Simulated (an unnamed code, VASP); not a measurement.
**One calculation of GaSi2Ir3, two programs**

```
Ir Ga Si
1.0
     2.85121    4.93843    0.00000
    -2.85121    4.93843    0.00000
     0.00000    0.00000    3.37854
Ir Ga Si
3 1 2
Direct
  0.50000 0.50000 0.50000
  0.50000 0.00000 0.50000
  0.00000 0.50000 0.50000
  0.00000 0.00000 0.00000
  0.33330 0.33340 0.00000
  0.66660 0.66670 0.00000
```

Alike in both runs: task relaxation of cell and atoms; functional PBEsol; k mesh 6 × 6 × 8; no spin polarisation.

|  | VASP | unnamed code |
| --- | --- | --- |
| version | VASP 6.6.1 | unnamed code |
| potentials or method | VASP PAW PBE potentials, release 64 (Ir, Ga_d, Si) | PAW plane waves |
| plane-wave cutoff (eV) | 600 | 420 |
| occupations | fermi-dirac, width 0.1 eV | fermi-dirac |
| valence electrons in the cell | 48 | 72 |

```tsv
	VASP	unnamed code	unnamed code less VASP
gap on the k mesh at the Fermi level, each at its own relaxed structure (eV)	none	none	-
relaxed volume (Å³/atom)	15.80	15.74	-0.064
relaxed length of the cell vector where the two differ most in proportion (Å)	3.688	3.683	-0.0051
```

VASP's potentials were made for PBE, not for PBEsol. A gap of «none» marks a metal or a gap that the smearing closes. VASP's potentials hold 48 valence electrons a cell and the unnamed code's 72, so a difference there can come from the potentials and not from the codes. The unnamed code's warnings: structure snapped to symmetry.

Neither program's run includes spin-orbit coupling.

How long it took:

|  | VASP | unnamed code |
| --- | --- | --- |
| wall time | not given | 68 s |
| run on | 1 core | 1 thread |
| processor | Intel Xeon 8259CL | Arm Neoverse V2 |
| launch command | `mpirun -np 1 vasp_std > vasp.out` | `dft run input.yaml --threads 1 --pin off --max-ram 2560MiB --backend cpu --events-out ev --progress --plain --runs-dir out` |

Each time is that of a single run on a shared host, so it is rough. The unnamed code's time covers its whole relaxation, of 9 steps. The unnamed code was a development build.
